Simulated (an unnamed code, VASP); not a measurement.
# One calculation of Pt, two programs

INCAR

```
SYSTEM = Pt
  PREC = Accurate
  ENCUT = 500
  EDIFF = 1E-6
  ISMEAR = 0
  SIGMA = 0.15
  LREAL = .FALSE.
  LASPH = .TRUE.
  NELM = 120
  ALGO = Normal
  ISIF = 2
  LWAVE = .FALSE.
  LCHARG = .FALSE.
  GGA = PE
  NBANDS = 17
  GGA_COMPAT = .FALSE.
```

The input KPOINTS:

```
regular mesh
0
G
  24 24 24
  0 0 0
```

Contents of POSCAR:

```
Pt
1.0
    0.0000000000     -1.9850550544     -1.9850550544
   -1.9850550544      0.0000000000     -1.9850550544
    1.9850550544      1.9850550544     -3.9701101089
Pt
2
Direct
    0.5185094847      0.5185094847      0.5000000000
   -0.0185094847     -0.0185094847      0.0000000000
```

Input for the unnamed code:

```yaml
crystal:
  lattice:
    - [0.0, -1.9850550544, -1.9850550544]
    - [-1.9850550544, 0.0, -1.9850550544]
    - [1.9850550544, 1.9850550544, -3.9701101089]
  atoms:
    - { symbol: Pt, position: [0.5185094847, 0.5185094847, 0.5] }
    - { symbol: Pt, position: [-0.0185094847, -0.0185094847, 0.0] }
basis:
  ecutwfc: 420
kpoints:
  mp_grid: { grid: [24, 24, 24] }
hamiltonian:
  xc: pbe
scf:
  occupations: { method: gaussian, width: 0.15 }
output:
  forces: true
  stress: true
  eigenvalues: true
```

Change from the starting cell: mode 4 (89.5 1/cm) frozen in, largest displacement +0.090 Å.

Alike in both runs: task single point; functional PBE; k mesh 24 × 24 × 24; occupations gaussian, width 0.15 eV; no spin polarisation.

|  | VASP | unnamed code |
| --- | --- | --- |
| version | VASP 6.6.1 | unnamed code |
| potentials or method | VASP PAW PBE potentials, release 64 (Pt) | scalar-relativistic, plane waves, PAW |
| plane-wave cutoff (eV) | 500 | 420 |
| valence electrons in the cell | 20 | 36 |

|  | VASP | unnamed code | unnamed code less VASP |
| --- | --- | --- | --- |
| gap on the k mesh at the Fermi level (eV) | none | none | - |
| pressure (GPa) | 0.4 | 0.9 | +0.49 |
| traceless stress, the component that is largest in VASP (GPa) | 1.36 | 1.38 | +0.021 |
| rms of the force components (eV/Å) | 0.259 | 0.262 | +0.0024 |

Atom by atom the forces differ by 0.002 eV/Å (rms over components). A gap of «none» marks a metal or a gap that the smearing closes. With one functional, cell and mesh, what is left measures potentials, basis and numerics. VASP's potentials hold 20 valence electrons a cell and the unnamed code's 36, so a difference there can come from the potentials and not from the codes.

Spin-orbit coupling is off throughout.

Time and hardware:

|  | unnamed code | VASP |
| --- | --- | --- |
| wall time | 43 s | not given |
| run on | 2 threads | 1 core |
| processor | Intel Xeon at 2.7 GHz | virtual AMD Turin |
| launch command | `dft run input.yaml --threads 2 --pin off --max-ram 5120MiB --backend cpu --events-out ev --progress --plain --runs-dir out` | `mpirun -np 1 vasp_std > vasp.out` |

Each run was timed once on a host shared with other jobs, which can slow it. A run may also have computed things that aren't shown. The unnamed code was a development build.
